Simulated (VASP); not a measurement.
Set up this calculation in VASP 6.6.1, as the native input.

```
Task                   : single point
Functional             : PBE
Potentials or basis    : VASP PAW PBE potentials, release 64 (Hf_pv, Mo_sv)
Cutoff                 : 500 eV
k mesh                 : 6 × 6 × 4
Occupations            : gaussian, width 0.1 eV
Spin                   : collinear spin
Starting moments       : [0.0, 0.0, 1.0, 1.0, 1.0] μB
Dipole correction      : no
Further INCAR settings : ALGO = Normal; EDIFF = 1e-06; NBANDS = 43
```

The structure of Hf2Mo3 lies in POSCAR:

```
Hf2Mo3
1.0
    4.4290939127      0.0000000000      0.0000000000
   -2.2145469563      3.8357078441      0.0000000000
    0.0000000000      0.0000000000      5.8956535559
Hf Mo
2 3
Direct
    0.3333333333      0.6666666667      0.1551277611
    0.6666666667      0.3333333333      0.8448722389
    0.3333333333      0.6666666667      0.6127468492
    0.6666666667      0.3333333333      0.3872531508
    0.0000000000      0.0000000000      0.0000000000
```

The cell was generated, and may not be a known phase.

One way to write it, as run:

INCAR

```
SYSTEM = Hf2Mo3
PREC = Accurate
ENCUT = 500
EDIFF = 1E-6
ISMEAR = 0
SIGMA = 0.1
LREAL = .False.
LASPH = .True.
NELM = 200
ALGO = Normal
ISIF = 2
LWAVE = .False.
LCHARG = .True.
ISPIN = 2
MAGMOM = 0 0 1 1 1
LORBIT = 11
LMAXMIX = 4
GGA = PE
LELF = .True.
LVHAR = .True.
NBANDS = 43
GGA_COMPAT = .False.
```

KPOINTS

```
Automatic mesh
0
Gamma
  6 6 4
  0 0 0
```

Potentials or basis: VASP PAW PBE potentials, release 64 (Hf_pv, Mo_sv).

Run with:

```sh
$ cat potpaw_PBE.64/Hf_pv/POTCAR potpaw_PBE.64/Mo_sv/POTCAR > POTCAR
$ mpirun -np 1 vasp_std > vasp.out
```

Results of the run:

```json
{
 "Pressure": "-0.2 GPa",
 "Largest force": "0.019 eV/Å",
 "Band gap on the k mesh": "zero (filled and empty bands overlap)",
 "Net moment": "0.00 μB per cell",
 "Valence electrons inside the program's atomic spheres": "Hf 8.69; Mo 12.34, 12.66 (each value once)"
}
```

Caveat: spin-orbit coupling is left out, which moves the levels of the heavy elements.

Run time: 4.8 min on 1 thread of Intel Xeon 8481C, on a shared host, peak memory 0.33 GiB.
